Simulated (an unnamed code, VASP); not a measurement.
**One calculation of TePb2S, two programs**

```
Te Pb S
1.0
     2.16136    1.24786    7.03965
    -2.16136    1.24786    7.03965
     0.00000   -2.49573    7.03965
Te Pb S
1 2 1
Cartesian
  0.0000 0.0000 10.5953
  0.0000 0.1530 15.6516
  0.0000 -0.1530 5.4654
  0.0000 0.0000 -0.1295
```

Change from the starting cell: mode 7 frozen in at +0.153 Å and mode 12 at -0.130 Å (largest displacements).

Alike in both runs: task single point; functional LDA; k mesh 9 × 9 × 9; occupations gaussian, width 0.05 eV; no spin polarisation.

|  | VASP | unnamed code |
| --- | --- | --- |
| version | VASP 6.6.1 | unnamed code |
| potentials or method | VASP PAW LDA potentials, release 64 (Te, Pb_d, S), cutoff 500 eV | scalar-relativistic, plane waves, PAW |
| valence electrons in the cell | 40 | 50 |

```tsv
	VASP	unnamed code	unnamed code less VASP
gap on the k mesh at the Fermi level (eV)	0.49	0.51	+0.022
least direct gap on the mesh (eV)	0.52	0.54	+0.017
pressure (GPa)	0.5	0.5	-0.07
traceless stress, the component that is largest in VASP (GPa)	-0.20	-0.19	+0.004
rms of the force components (eV/Å)	0.261	0.259	-0.0014
```

LDA's correlation is that of Perdew and Zunger in VASP and of Perdew and Wang (1992) in the unnamed code. Atom by atom the forces differ by 0.004 eV/Å (rms over components). VASP's potentials hold 40 valence electrons a cell and the unnamed code's 50, so a difference there can come from the potentials and not from the codes.

Neither program's run includes spin-orbit coupling.

Cost of the runs:

- unnamed code: 124 s of wall time on 1 thread of an Arm Neoverse N1, started by `dft run input.yaml --threads 1 --pin off --max-ram 2048MiB --backend cpu --events-out ev --progress --plain --runs-dir out`.

Each run was timed once on a shared host, so it is rough. A time includes anything else that the run computed. The unnamed code was a development build. These times show the scale of the cost.
